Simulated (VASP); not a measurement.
Input of a VASP 6.6.1 run:

File INCAR:

```
ALGO = Normal
EDIFF = 1E-7
EDIFFG = -0.01
ENCUT = 500
GGA = PS
GGA_COMPAT = False
IBRION = 2
ISIF = 3
ISMEAR = -1
LASPH = True
LCHARG = False
LREAL = False
LWAVE = False
NELM = 120
NELMIN = 4
NSW = 80
PREC = Accurate
SIGMA = 0.1
```

Contents of KPOINTS:

```
k-points
0
Gamma
  10 10 10
```

Contents of POSCAR:

```
Pd
1.0
    0.0000000000      2.7082278367      2.7082278367
    2.7082278367      0.0000000000      2.7082278367
    2.7082278367      2.7082278367      0.0000000000
Pd
2
Direct
    0.1250000000      0.1250000000      0.1250000000
    0.8750000000      0.8750000000      0.8750000000
```

Potentials or basis: VASP PAW PBE potentials, release 64 (Pd).

Run with:

```bash
$ cat potpaw_PBE.64/Pd/POTCAR > POTCAR
$ mpirun -np 1 vasp_std > vasp.out
```

Q: Predict the relaxed cell.

A: a = 4.017 Å, b = 4.017 Å, c = 4.017 Å, α = 60.00°, β = 60.00°, γ = 60.00°.

Q: Predict the relaxed volume.

A: 22.91 Å³/atom.

Step by step:
| step | energy change (eV) | largest force (eV/Å) | pressure (GPa) | volume (Å³) |
| --- | --- | --- | --- | --- |
| 1 | 0.0000 | 0.0000 | 17.23 | 39.73 |
| 2 | -0.0484 | 0.0000 | -8.54 | 53.32 |
| 3 | -0.2829 | 0.0000 | -0.28 | 45.96 |
| 4 | -0.2830 | 0.0000 | -0.05 | 45.83 |

Caveat: the volume moved by over 15 % at a fixed basis, so the end points are rough; the PAW data sets were made with another functional, which shifts forces and pressure a little.

Run time: the PBEsol cell relaxation behind this (2 atoms in its input) took 58 s (wall time) on one MPI rank of Intel Xeon 8481C. The host was shared, so the time is rough.
